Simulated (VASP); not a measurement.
# O in VASP: single point with PBE+D3(BJ)

Aim: the single point of O with PBE+D3(BJ).

Everything below comes from runs of VASP 6.6.1. Logs are shortened: lines on timing, memory, paths and dates and some standing lists are left out, and cuts for length are marked.

## (1) The cell of the first run

The cell holds a disordered packing, 24 atoms: a = 7.670 Å, b = 7.670 Å, c = 7.670 Å, α = 90.00°, β = 90.00°, γ = 90.00°.

## (2) Single point, PBE+D3(BJ), collinear spin, ferromagnetic start

File INCAR:

```
PREC = Accurate ; ENCUT = 1000
EDIFF = 1E-6 ; ISMEAR = -1
SIGMA = 0.02 ; LREAL = Auto
LASPH = True ; NELM = 200
ALGO = Normal ; ISIF = 2
LWAVE = False ; LCHARG = False
ISPIN = 2 ; MAGMOM = 1 1 1 1 1 1 1 1 1 1 1 1 1 1 1 1 1 1 1 1 1 1 1 1
LORBIT = 11 ; GGA = PE
IVDW = 12 ; NBANDS = 94
GGA_COMPAT = False
```

File KPOINTS:

```
Automatic mesh
0
Gamma
  1 1 1
```

File POSCAR:

```
O
1.0
    7.6699000000      0.0000000000      0.0000000000
    0.0000000000      7.6699000000      0.0000000000
    0.0000000000      0.0000000000      7.6699000000
O
24
Direct
    0.9524635263      0.3226639200      0.2353355324
    0.8720191919      0.2366132544      0.3359365833
    0.4632524544      0.7059805213      0.8044694194
    0.3906309078      0.8131787898      0.7103091305
    0.6918473513      0.0363629252      0.6562275910
    0.5956009857      0.1360513175      0.5829671834
    0.6312207460      0.6232936544      0.2451661691
    0.5448180550      0.7564375024      0.2425716111
    0.0738731926      0.4639173914      0.9180823740
    0.1493891707      0.4856908174      0.7810792840
   -0.0372755838      0.8203887926      0.4718835969
    0.0913440853      0.7501271203      0.4114655993
    0.7376236978      0.4441518142      0.7545730714
    0.7702707988      0.5619760362      0.6533722734
    0.2155178034      0.0897273758      0.1287630869
    0.2638887078     -0.0437163457      0.0600138203
    0.3805003977      0.4319352273      0.4550906791
    0.3002777090      0.4620659983      0.3244240472
    0.5478428663      0.2245009713      0.1915148829
    0.5707375585      0.1741352560      0.0395181163
    0.8422143705      0.9297122518      0.0379014068
    0.9235713634      0.8378336093     -0.0579147055
    0.1258686554      0.0810962333      0.7039726724
    0.1367944823      0.1348518234      0.5510371713
```

Potentials or basis: VASP PAW PBE potentials, release 64 (O_h).

Launch:

```sh
$ cat potpaw_PBE.64/O_h/POTCAR > POTCAR
$ mpirun -np 1 vasp_gam > vasp.out
```

OUTCAR:

```text
PREC = Accurate
   ENCUT = 1000
   EDIFF = 1E-6
   ISMEAR = -1
   LREAL = Auto
   LASPH = True
   NELM = 200
   ISIF = 2
   ISPIN = 2
   LORBIT = 11
   GGA = PE
   IVDW = 12
 IVDW          = 12

 ion  position               nearest neighbor table
   1  0.952  0.323  0.235-   2 1.19
   2  0.872  0.237  0.336-   1 1.19
   3  0.463  0.706  0.804-   4 1.23
   4  0.391  0.813  0.710-   3 1.23
   5  0.692  0.036  0.656-   6 1.20
   6  0.596  0.136  0.583-   5 1.20
[... 16 lines left out ...]
  23  0.126  0.081  0.704-  24 1.25
  24  0.137  0.135  0.551-  23 1.25

  LATTYP: Found a simple cubic cell.
 ALAT       =     7.6699000000

  Lattice vectors:

 A1 = (   7.6699000000,   0.0000000000,   0.0000000000)
 A2 = (   0.0000000000,   7.6699000000,   0.0000000000)
 A3 = (   0.0000000000,   0.0000000000,   7.6699000000)

Analysis of symmetry for initial positions (statically):
=====================================================================
 Subroutine PRICEL returns:
 Original cell was already a primitive cell.

 Routine SETGRP: Setting up the symmetry group for a
 simple cubic supercell.

 Subroutine GETGRP returns: Found  1 space group operations
 (whereof  1 operations were pure point group operations)
 out of a pool of 48 trial point group operations.

The static configuration has the point symmetry C_1 .

Analysis of symmetry for dynamics (positions and initial velocities):
=====================================================================
 Subroutine PRICEL returns:
 Original cell was already a primitive cell.

 Routine SETGRP: Setting up the symmetry group for a
 simple cubic supercell.

 Subroutine GETGRP returns: Found  1 space group operations
 (whereof  1 operations were pure point group operations)
 out of a pool of 48 trial point group operations.

The dynamic configuration has the point symmetry C_1 .

Analysis of structural, dynamic, and magnetic symmetry:
=====================================================================
 Subroutine PRICEL returns:
 Original cell was already a primitive cell.

 Routine SETGRP: Setting up the symmetry group for a
 simple cubic supercell.

 Subroutine GETGRP returns: Found  1 space group operations
 (whereof  1 operations were pure point group operations)
 out of a pool of 48 trial point group operations.

The overall configuration has the point symmetry C_1 .

 Subroutine INISYM returns: Found  1 space group operations
 (whereof  1 operations are pure point group operations),
 and found     1 'primitive' translations

----------------------------------------------------------------------------------------

                                     Primitive cell

  volume of cell :     451.2000

  direct lattice vectors                    reciprocal lattice vectors
     7.669900000  0.000000000  0.000000000     0.130379796  0.000000000  0.000000000
     0.000000000  7.669900000  0.000000000     0.000000000  0.130379796  0.000000000
     0.000000000  0.000000000  7.669900000     0.000000000  0.000000000  0.130379796

  length of vectors
     7.669900000  7.669900000  7.669900000     0.130379796  0.130379796  0.130379796

  position of ions in fractional coordinates (direct lattice)
     0.952463526  0.322663920  0.235335532
     0.872019192  0.236613254  0.335936583
     0.463252454  0.705980521  0.804469419
     0.390630908  0.813178790  0.710309131
     0.691847351  0.036362925  0.656227591
     0.595600986  0.136051317  0.582967183
[... 16 lines left out ...]
     0.125868655  0.081096233  0.703972672
     0.136794482  0.134851823  0.551037171

  ion indices of the primitive-cell ions
   primitive index   ion index
                 1           1
                 2           2
                 3           3
                 4           4
                 5           5
                 6           6
[... 16 lines left out ...]
                23          23
                24          24

----------------------------------------------------------------------------------------

 KPOINTS: Automatic mesh

Automatic generation of k-mesh.
 Grid dimensions read from file:
 generate k-points for:    1    1    1

 Generating k-lattice:

  Cartesian coordinates                     Fractional coordinates (reciprocal lattice)
     0.130379796  0.000000000  0.000000000     1.000000000  0.000000000  0.000000000
     0.000000000  0.130379796  0.000000000     0.000000000  1.000000000  0.000000000
     0.000000000  0.000000000  0.130379796     0.000000000  0.000000000  1.000000000

  Length of vectors
     0.130379796  0.130379796  0.130379796

  Shift w.r.t. Gamma in fractional coordinates (k-lattice)
     0.000000000  0.000000000  0.000000000

 Subroutine IBZKPT returns following result:
 ===========================================

 Found      1 irreducible k-points:

 Following reciprocal coordinates:
            Coordinates               Weight
  0.000000  0.000000  0.000000      1.000000
   k-points           NKPTS =      1   k-points in BZ     NKDIM =      1   number of bands    NBANDS=     94
   number of dos      NEDOS =    301   number of ions     NIONS =     24
   total plane-waves  NPLWV = 512000
   dimension x,y,z NGX =    80 NGY =   80 NGZ =   80
   dimension x,y,z NGXF=   160 NGYF=  160 NGZF=  160
   ions per type =              24
   NGX,Y,Z   is equivalent  to a cutoff of  17.34, 17.34, 17.34 a.u.
   NGXF,Y,Z  is equivalent  to a cutoff of  34.68, 34.68, 34.68 a.u.
 SYSTEM =  unknown system
   PREC   = accura    normal or accurate (medium, high low for compatibility)
   ISTART =      0    job   : 0-new  1-cont  2-samecut
   ICHARG =      2    charge: 1-file 2-atom 10-const
   ISPIN  =      2    spin polarized calculation?
   LNONCOLLINEAR =      F non collinear calculations
   LSORBIT =      F    spin-orbit coupling
   LASPH  =      T    aspherical Exc in radial PAW
   ENCUT  = 1000.0 eV  73.50 Ry    8.57 a.u.  19.78 19.78 19.78*2*pi/ulx,y,z
   NELM   =    200;   NELMIN=  2; NELMDL= -5     # of ELM steps
   EDIFF  = 0.1E-05   stopping-criterion for ELM
   LREAL  =      T    real-space projection
   EDIFFG = 0.1E-04   stopping-criterion for IOM
   NSW    =      0    number of steps for IOM
   IBRION =     -1    ionic relax: 0-MD 1-quasi-New 2-CG
   NFREE  =      0    steps in history (QN), initial steepest desc. (CG)
   ISIF   =      2    stress and relaxation
   ISYM   =      2    0-nonsym 1-usesym 2-fastsym
   POTIM  = 0.5000    time-step for ionic-motion
   TEBEG  =    0.0;   TEEND  =   0.0 temperature during run
   PSTRESS=    0.0 pullay stress
   NELECT =     144.0000    total number of electrons
   NUPDOWN=      -1.0000    fix difference up-down
   EMIN   =  10.00;   EMAX   =-10.00  energy-range for DOS
   EFERMI =   0.00;   METHOD = LEGACY
   ISMEAR =    -1;   SIGMA  =   0.02  broadening in eV -4-tet -1-fermi 0-gaus
   EFERMI_NEDOS =   21; number of points for ismear=-14 and -15
   IALGO  =     38    algorithm
   IMIX   =      4    mixing-type and parameters
     AMIX     =   0.40;   BMIX     =  1.00
     AMIX_MAG =   1.60;   BMIX_MAG =  1.00
  volume/ion in A,a.u.               =      18.80       126.87
  Fermi-wavevector in a.u.,A,eV,Ry     =   1.118766  2.114161 17.029563  1.251638
  Thomas-Fermi vector in A             =   2.255400
   LORBIT       =     11    0 simple, 1 ext, 2 COOP (PROOUT), +10 PAW based schemes
   GGA     = PE    functional components
   LHFCALC =     F    Hartree Fock is set to
   AEXX    =    0.0000 exact exchange contribution
   IVDW    =    12    specifies the selected vdW correction
   LEPSILON=     F    determine dielectric tensor
   LRPA    =     F    only Hartree local field effects (RPA)
 spin polarized calculation
  energy-cutoff  :     1000.00
  volume of cell :      451.20
 maximum number of plane-waves:     16212
 NGX is ok and might be reduce to    80

 number of electron     143.9999992 magnetization      23.9999993

 Free energy of the ion-electron system (eV)
  ---------------------------------------------------
  ext. energy  EPLUGINS =         0.00000000
  ---------------------------------------------------
  free energy    TOTEN  =      -119.95658329 eV

  energy without entropy =     -119.95658329  energy(sigma->0) =     -119.95658329

 E-fermi :  -1.4886     XC(G=0):  -6.9699

 val. band max:       -2.0602897640   @ k =   0.0000   0.0000   0.0000
 cond. band min:      -0.7513936901   @ k =   0.0000   0.0000   0.0000
 fundamental gap:      1.3088960738
 Fermi energy:        -1.4885618667

 spin component 1

 k-point     1 :       0.0000    0.0000    0.0000
  band No.  band energies     occupation
      1     -29.0359      1.00000
      2     -28.9903      1.00000
      3     -28.8231      1.00000
      4     -28.7619      1.00000
      5     -28.6507      1.00000
      6     -28.5978      1.00000
[... 76 lines left out ...]
     83      -2.1663      1.00000
     84      -2.0603      1.00000
 Fermi energy:        -1.4885618667

 spin component 2

 k-point     1 :       0.0000    0.0000    0.0000
  band No.  band energies     occupation
      1     -27.8700      1.00000
      2     -27.8220      1.00000
      3     -27.6513      1.00000
      4     -27.5873      1.00000
      5     -27.4701      1.00000
      6     -27.4160      1.00000
[... 76 lines left out ...]
     83       0.2298      0.00000
     84       0.3484      0.00000
 [bands above 84 left out]

------------------------ aborting loop because EDIFF is reached ----------------------------------------

 Edisp (eV)   -0.98829

 E8    (eV) :    -0.2326

  FORCE on cell =-STRESS in cart. coord.  units (eV):
  Direction    XX          YY          ZZ          XY          YZ          ZX
  --------------------------------------------------------------------------------------
  -------------------------------------------------------------------------------------
  Total       7.09523     4.89133     1.94343    -0.27682    -0.12635    -0.74732
  in kB      25.19462    17.36873     6.90097    -0.98295    -0.44866    -2.65367
  external pressure =       16.49 kB  Pullay stress =        0.00 kB

 VOLUME and BASIS-vectors are now :
 -----------------------------------------------------------------------------
  energy-cutoff  :     1000.00
  volume of cell :      451.20
      direct lattice vectors                 reciprocal lattice vectors
     7.669900000  0.000000000  0.000000000     0.130379796  0.000000000  0.000000000
     0.000000000  7.669900000  0.000000000     0.000000000  0.130379796  0.000000000
     0.000000000  0.000000000  7.669900000     0.000000000  0.000000000  0.130379796

 POSITION                                       TOTAL-FORCE (eV/Angst)
 -----------------------------------------------------------------------------------
      7.30530      2.47480      1.80500         1.120711      1.387032     -1.500956
      6.68830      1.81480      2.57660        -1.186022     -1.264717      1.522084
      3.55310      5.41480      6.17020        -0.351219      0.528113     -0.333412
      2.99610      6.23700      5.44800         0.323025     -0.561697      0.377037
      5.30640      0.27890      5.03320         0.773949     -0.711759      0.544222
      4.56820      1.04350      4.47130        -0.803485      0.670646     -0.529953
[... 16 lines left out ...]
      0.96540      0.62200      5.39940         0.118759      0.714659     -1.692601
      1.04920      1.03430      4.22640         0.030613     -0.590390      1.818479
 -----------------------------------------------------------------------------------
    total drift:                               -0.002959     -0.004210     -0.002012

  FREE ENERGIE OF THE ION-ELECTRON SYSTEM (eV)
  ---------------------------------------------------
  free  energy   TOTEN  =      -120.9448704945 eV

  energy  without entropy=     -120.9448704945  energy(sigma->0) =     -120.94487049

 total charge

# of ion       s       p       d       tot
------------------------------------------
    1        1.087   2.245   0.000   3.332
    2        1.087   2.247   0.000   3.334
    3        1.091   2.212   0.000   3.303
    4        1.091   2.212   0.000   3.303
    5        1.088   2.234   0.000   3.321
    6        1.089   2.232   0.000   3.320
[... 16 lines left out ...]
   23        1.093   2.198   0.000   3.291
   24        1.093   2.199   0.000   3.292
--------------------------------------------------
tot         26.148  53.363   0.000  79.512

 magnetization (x)

# of ion       s       p       d       tot
------------------------------------------
    1        0.014   0.606   0.000   0.620
    2        0.014   0.608   0.000   0.623
    3        0.013   0.608   0.000   0.622
    4        0.014   0.608   0.000   0.622
    5        0.013   0.604   0.000   0.617
    6        0.014   0.609   0.000   0.623
[... 16 lines left out ...]
   23        0.014   0.608   0.000   0.622
   24        0.014   0.611   0.000   0.625
--------------------------------------------------
tot          0.331  14.581   0.000  14.912
```

Run time: 9 min. Hardware: 1 thread of Intel Xeon Platinum 8259CL at 2.50GHz (Skylake/Cascade Lake), shared host; peak memory 1.3 GiB.

What came out:

* Free energy: -120.9449 eV
* Pressure: 1.6 GPa
* Largest force: 2.331 eV/Å
* Net moment: 24.00 μB per cell
* Site moments: O +0.62, +0.63 (each value once) μB
* Valence electrons inside the program's atomic spheres: O 3.33, 3.30, 3.32, 3.31, 3.29 (each value once)
* Dispersion energy per atom: -0.041 eV

Forces on the atoms (eV/Å):
```
O    1.121  1.387 -1.501
O   -1.186 -1.265  1.522
O   -0.351  0.528 -0.333
O    0.323 -0.562  0.377
O    0.774 -0.712  0.544
O   -0.803  0.671 -0.530
O    0.141  0.036 -0.072
O    0.006  0.072  0.040
O   -0.115 -0.052  0.468
O    0.235  0.041 -0.426
O   -0.190  0.021 -0.016
O    0.102 -0.053 -0.096
O   -0.064 -0.033  0.032
O    0.011 -0.040 -0.068
O   -0.287  0.444  0.222
O    0.174 -0.581 -0.189
O    0.704 -0.246  1.288
O   -0.806  0.247 -1.187
O    0.281 -0.521 -1.494
O   -0.198  0.616  1.323
O   -0.909  1.032  1.147
O    0.890 -1.156 -1.176
O    0.119  0.715 -1.693
O    0.031 -0.590  1.818
```

Levels at points of the mesh, in eV from the Fermi level:
Spin up:
```
           k point  band 81  band 82  band 83  band 84  band 85  band 86  band 87  band 88
(0.00, 0.00, 0.00)    -0.80    -0.74    -0.68    -0.57     5.81     6.75     7.03     7.25
```
Spin down:
```tsv
k point	band 58	band 59	band 60	band 61	band 62	band 63
(0.00, 0.00, 0.00)	-5.35	-5.24	-5.13	0.74	0.79	0.82
```

Caveat: the k points lie up to 0.82 Å⁻¹ apart, too coarse for converged energies, forces and pressures.
